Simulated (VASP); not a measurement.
# NbH2 (Fm-3m) in VASP: elastic constants with LDA

Aim: the elastic constants of NbH2 with LDA.

Everything below comes from runs of VASP 6.6.1. Logs are shortened: lines on timing, memory, paths and dates and some standing lists are left out, and cuts for length are marked.

## Step 1: The cell of the first run

The structure is cubic, space group Fm-3m (No. 225). The conventional cell has a = 4.476 Å, b = 4.476 Å, c = 4.476 Å, α = 90.00°, β = 90.00°, γ = 90.00°. Nb (site symmetry m-3m) has 8 H at 1.94 Å within 2.6 Å. H (site symmetry -43m) has 4 Nb at 1.94 Å and 6 H at 2.24 Å within 2.6 Å.

## Step 2: Elastic constants, LDA

File INCAR:

```
PREC = Accurate ; ENCUT = 600
EDIFF = 1E-8 ; ISMEAR = -1
SIGMA = 0.15 ; LREAL = False
LASPH = True ; NELM = 60
ALGO = Normal ; ISIF = 3
LWAVE = False ; LCHARG = True
IBRION = 6 ; NFREE = 2
POTIM = 0.015 ; NSW = 1
```

File KPOINTS:

```
regular mesh
0
Gamma
  16 16 16
```

File POSCAR:

```
NbH2
1.0
    0.0000000000      2.2379736276      2.2379736276
    2.2379736276      0.0000000000      2.2379736276
    2.2379736276      2.2379736276      0.0000000000
Nb H
1 2
Direct
    0.0000000000      0.0000000000      0.0000000000
    0.2500000000      0.2500000000      0.2500000000
    0.7500000000      0.7500000000      0.7500000000
```

Potentials or basis: VASP PAW LDA potentials, release 64 (Nb_sv, H).

The run is started by

```console
$ cat potpaw_LDA.64/Nb_sv/POTCAR potpaw_LDA.64/H/POTCAR > POTCAR
$ mpirun -np 1 vasp_std > vasp.out
```

OUTCAR:

```text
PREC = Accurate
   ENCUT = 600
   EDIFF = 1E-8
   ISMEAR = -1
   LREAL = False
   LASPH = True
   NELM = 60
   ISIF = 3
   IBRION = 6
   NFREE = 2
   POTIM = 0.015
   NSW = 1

 ion  position               nearest neighbor table
   1  0.000  0.000  0.000-   3 1.94   3 1.94   3 1.94   2 1.94   2 1.94   2 1.94   3 1.94   2 1.94

   2  0.250  0.250  0.250-   1 1.94   1 1.94   1 1.94   1 1.94
   3  0.750  0.750  0.750-   1 1.94   1 1.94   1 1.94   1 1.94

  LATTYP: Found a face centered cubic cell.
 ALAT       =     4.4759472552

  Lattice vectors:

 A1 = (   0.0000000000,   2.2379736276,   2.2379736276)
 A2 = (   2.2379736276,   0.0000000000,   2.2379736276)
 A3 = (   2.2379736276,   2.2379736276,   0.0000000000)

Analysis of symmetry for initial positions (statically):
=====================================================================
 Subroutine PRICEL returns:
 Original cell was already a primitive cell.

 Routine SETGRP: Setting up the symmetry group for a
 face centered cubic supercell.

 Subroutine GETGRP returns: Found 48 space group operations
 (whereof 48 operations were pure point group operations)
 out of a pool of 48 trial point group operations.

The static configuration has the point symmetry O_h .

Analysis of symmetry for dynamics (positions and initial velocities):
=====================================================================
 Subroutine PRICEL returns:
 Original cell was already a primitive cell.

 Routine SETGRP: Setting up the symmetry group for a
 face centered cubic supercell.

 Subroutine GETGRP returns: Found 48 space group operations
 (whereof 48 operations were pure point group operations)
 out of a pool of 48 trial point group operations.

The dynamic configuration has the point symmetry O_h .

 Subroutine INISYM returns: Found 48 space group operations
 (whereof 48 operations are pure point group operations),
[... 680 lines left out ...]
      6       7.1948      2.00000
      7       9.1892      1.99964
      8       9.2172      1.99957
      9      11.6172      0.00104
     10      11.6355      0.00092
     11      11.8645      0.00020

 [... further k-points ...]

------------------------ aborting loop because EDIFF is reached ----------------------------------------

  FORCE on cell =-STRESS in cart. coord.  units (eV):
  Direction    XX          YY          ZZ          XY          YZ          ZX
  --------------------------------------------------------------------------------------
  -------------------------------------------------------------------------------------
  Total        0.4078351      0.4096672      0.4096672      0.0000000      0.0853519      0.0000000
  in kB       29.1474333     29.2783674     29.2783674      0.0000000      6.0999884      0.0000000
  external PRESSURE =      29.2347227 kB  Pullay stress =       0.0000000 kB
[... 18 lines left out ...]
  FREE ENERGIE OF THE ION-ELECTRON SYSTEM (eV)
  ---------------------------------------------------
  free  energy   TOTEN  =       -19.3167919372 eV

  energy  without entropy=      -19.2440472599  energy(sigma->0) =      -19.28041960

 INTERNAL STRAIN TENSORS FROM STRAINED CELLS
 ============================================

 INTERNAL STRAIN TENSOR FOR ION    1 for displacements in x,y,z  (eV/Angst):
          X           Y           Z          XY          YZ          ZX
  --------------------------------------------------------------------------------
  x     0.00000    -0.00000    -0.00000     0.00000     0.00000     0.00000
  y     0.00000    -0.00000     0.00000     0.00000     0.00000    -0.00000
  z    -0.00000     0.00000     0.00000     0.00000    -0.00000     0.00000

 INTERNAL STRAIN TENSORS FROM DISPLACED ATOMS
 ============================================

 INTERNAL STRAIN TENSOR FOR ION    1 for displacements in x,y,z  (eV/Angst):
          X           Y           Z          XY          YZ          ZX
  --------------------------------------------------------------------------------
  x     0.00000     0.00000     0.00000     0.00000     0.00000     0.00000
  y     0.00000     0.00000     0.00000     0.00000     0.00000     0.00000
  z     0.00000     0.00000     0.00000     0.00000     0.00000     0.00000

 INTERNAL STRAIN TENSOR FOR ION    3 for displacements in x,y,z  (eV/Angst):
          X           Y           Z          XY          YZ          ZX
  --------------------------------------------------------------------------------
  x     0.00000    -0.00000    -0.00000     0.00000     5.68339     0.00000
  y     0.00000     0.00000     0.00000     0.00000     0.00000     5.68339
  z     0.00000     0.00000     0.00000     5.68339     0.00000     0.00000

 Eigenvectors and eigenvalues of the dynamical matrix
 ----------------------------------------------------

   1 f  =   40.202278 THz   252.598362 2PiTHz 1341.003647 cm-1   166.263187 meV
             X         Y         Z           dx          dy          dz
      0.000000  0.000000  0.000000    -0.000000    0.000000   -0.000000
      1.118987  1.118987  1.118987    -0.705181   -0.052039    0.003513
      3.356960  3.356960  3.356960     0.705181    0.052039   -0.003513
[... 43 lines left out ...]
   9 f/i=    0.002798 THz     0.017582 2PiTHz    0.093340 cm-1     0.011573 meV
             X         Y         Z           dx          dy          dz
      0.000000  0.000000  0.000000    -0.127541   -0.981141   -0.000358
      1.118987  1.118987  1.118987    -0.013239   -0.101846   -0.000037
      3.356960  3.356960  3.356960    -0.013239   -0.101846   -0.000037

--------------------------------------------------------------------------------------------------------

 ELASTIC MODULI CONTR FROM IONIC RELAXATION (kBar)
 Direction    XX          YY          ZZ          XY          YZ          ZX
 --------------------------------------------------------------------------------
 XX          -0.0000     -0.0000     -0.0000     -0.0000     -0.0000     -0.0000
 YY          -0.0000     -0.0000     -0.0000     -0.0000      0.0000      0.0000
 ZZ          -0.0000     -0.0000     -0.0000      0.0000      0.0000     -0.0000
 XY          -0.0000     -0.0000      0.0000   -698.1690      0.0000      0.0000
 YZ          -0.0000      0.0000      0.0000      0.0000   -698.1690     -0.0000
 ZX          -0.0000      0.0000     -0.0000      0.0000     -0.0000   -698.1690
 --------------------------------------------------------------------------------

 TOTAL ELASTIC MODULI (kBar)
 Direction    XX          YY          ZZ          XY          YZ          ZX
 --------------------------------------------------------------------------------
 XX        3013.1048   1603.0883   1603.0883     -0.0000      0.0000     -0.0000
 YY        1603.0883   3013.1048   1603.0883     -0.0000      0.0000      0.0000
 ZZ        1603.0883   1603.0883   3013.1048      0.0000     -0.0000     -0.0000
 XY          -0.0000     -0.0000      0.0000    910.5364      0.0000      0.0000
 YZ           0.0000      0.0000     -0.0000      0.0000    910.5364     -0.0000
 ZX          -0.0000      0.0000     -0.0000      0.0000     -0.0000    910.5364
 --------------------------------------------------------------------------------
```

stdout:

```text
POSCAR found type information on POSCAR NbH
 POSCAR found :  2 types and       3 ions
 scaLAPACK will be used
 LDA part: xc-table for (Slater(with rela. corr.)+CA(PZ))
 , standard interpolation
 POSCAR, INCAR and KPOINTS ok, starting setup
 FFT: planning ... GRIDC
 FFT: planning ... GRID_SOFT
 FFT: planning ... GRID
 WAVECAR not read
 entering main loop
 Found     2 degrees of freedom:
 Adding 6 more for cell shape distortion
 Finite differences POTIM= 0.01500 DOF=   8
 bond charge predicted
 Finite differences progress:
 bond charge predicted
 Finite differences progress:
 bond charge predicted
 Finite differences progress:
 bond charge predicted
 Finite differences progress:
 bond charge predicted
 Finite differences progress:
 bond charge predicted
 Finite differences progress:
 bond charge predicted
 Finite differences progress:
 bond charge predicted
 Finite differences progress:
 bond charge predicted
 Finite differences progress:
 bond charge predicted
 Finite differences progress:
 bond charge predicted
 Finite differences progress:
 bond charge predicted
 Finite differences progress:
 bond charge predicted
 Finite differences progress:
 bond charge predicted
 Finite differences progress:
 bond charge predicted
 Finite differences progress:
 bond charge predicted
 Finite differences progress:
```

It took 74 min on 1 thread of Intel Xeon 8259CL, shared host; peak memory 0.67 GiB.

What came out:

* Elastic constants C11, C12, C44: 304, 163, 91 GPa
* Voigt bulk modulus: 210 GPa
* Highest phonon frequency at Γ: 1341 cm⁻¹

Phonon frequencies in cm⁻¹ (negative: imaginary):
```csv
q point,frequencies
"(0.000, 0.000, 0.000)",0 0 0 1163 1163 1163 1341 1341 1341
```

Elastic tensor in Voigt notation (GPa, in the Cartesian axes of the cell as first typed):
```
304 163 163   0   0   0
163 304 163   0   0   0
163 163 304   0   0   0
  0   0   0  91   0   0
  0   0   0   0  91   0
  0   0   0   0   0  91
```

Clamped-ion elastic tensor (GPa):
```
304 163 163   0   0   0
163 304 163   0   0   0
163 163 304   0   0   0
  0   0   0 161   0   0
  0   0   0   0 161   0
  0   0   0   0   0 161
```

Note on the elastic constants: the cell is under a pressure of 2.9 GPa, the mean of the first three numbers on the first "in kB" line of OUTCAR. That line isn't among those quoted here. By the convention of its IBRION = 6 tables, VASP leaves the pressure out of the nine constants of the upper-left block (C11, C12, …, C33). The slopes of stress against strain, which give the moduli and decide stability, include it. So 2.9 GPa was added to those nine, and the others, such as C44, are unchanged. That makes C11 304 GPa in place of 301, and the Voigt bulk modulus 210 GPa in place of 207. The table in the OUTCAR excerpt is as VASP printed it.

Caveat: the cell is under stress, which shifts elastic constants.
